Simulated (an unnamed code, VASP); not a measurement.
**HfGa2As2 in VASP and in the unnamed code**

```
Hf Ga As
1.0
     3.79197    0.00000    0.00000
    -1.89598    3.28394    0.00000
     0.00000    0.00000   17.68777
Hf Ga As
2 4 4
Cartesian
  1.8960 3.2839 0.0000
  -1.8960 3.2839 8.8439
  1.8960 1.0946 3.2562
  1.8960 1.0946 12.1001
  0.0000 2.1893 5.5877
  0.0000 2.1893 14.4316
  1.8960 1.0946 7.1949
  1.8960 1.0946 16.0388
  0.0000 2.1893 1.6490
  0.0000 2.1893 10.4928
```

Alike in both runs: task single point; functional PBE; k mesh 6 × 6 × 2; occupations gaussian, width 0.2 eV; no spin polarisation.

|  | VASP | unnamed code |
| --- | --- | --- |
| version | VASP 6.6.1 | unnamed code |
| potentials or method | VASP PAW PBE potentials, release 64 (Hf_pv, Ga_d, As) | scalar-relativistic, plane waves, PAW |
| plane-wave cutoff (eV) | 520 | 420 |
| valence electrons in the cell | 92 | 164 |

|  | VASP | unnamed code | unnamed code less VASP |
| --- | --- | --- | --- |
| gap on the k mesh at the Fermi level (eV) | none | none | - |
| pressure (GPa) | 0.0 | 0.1 | +0.04 |
| traceless stress, the component that is largest in VASP (GPa) | 0.13 | 0.12 | -0.004 |
| rms of the force components (eV/Å) | 0.010 | 0.012 | +0.0018 |

Atom by atom the forces differ by 0.012 eV/Å (rms over components). A gap of «none» marks a metal or a gap that the smearing closes. The functional is the same, so the differences come from potentials, cutoffs and numerics. VASP's potentials hold 92 valence electrons a cell and the unnamed code's 164, so a difference there can come from the potentials and not from the codes.

Neither program's run includes spin-orbit coupling.

How long it took:

- unnamed code: 7.9 s of wall time on 1 thread of an Intel Xeon 6975P-C (Granite Rapids), started by `dft run input.yaml --threads 1 --pin off --max-ram 2560MiB --backend cpu --events-out ev --progress --plain --runs-dir out`.

Each run was timed once on a host shared with other jobs, which can slow it. A run may also have computed things that aren't shown. The unnamed code was a development build. These times show the scale of the cost.
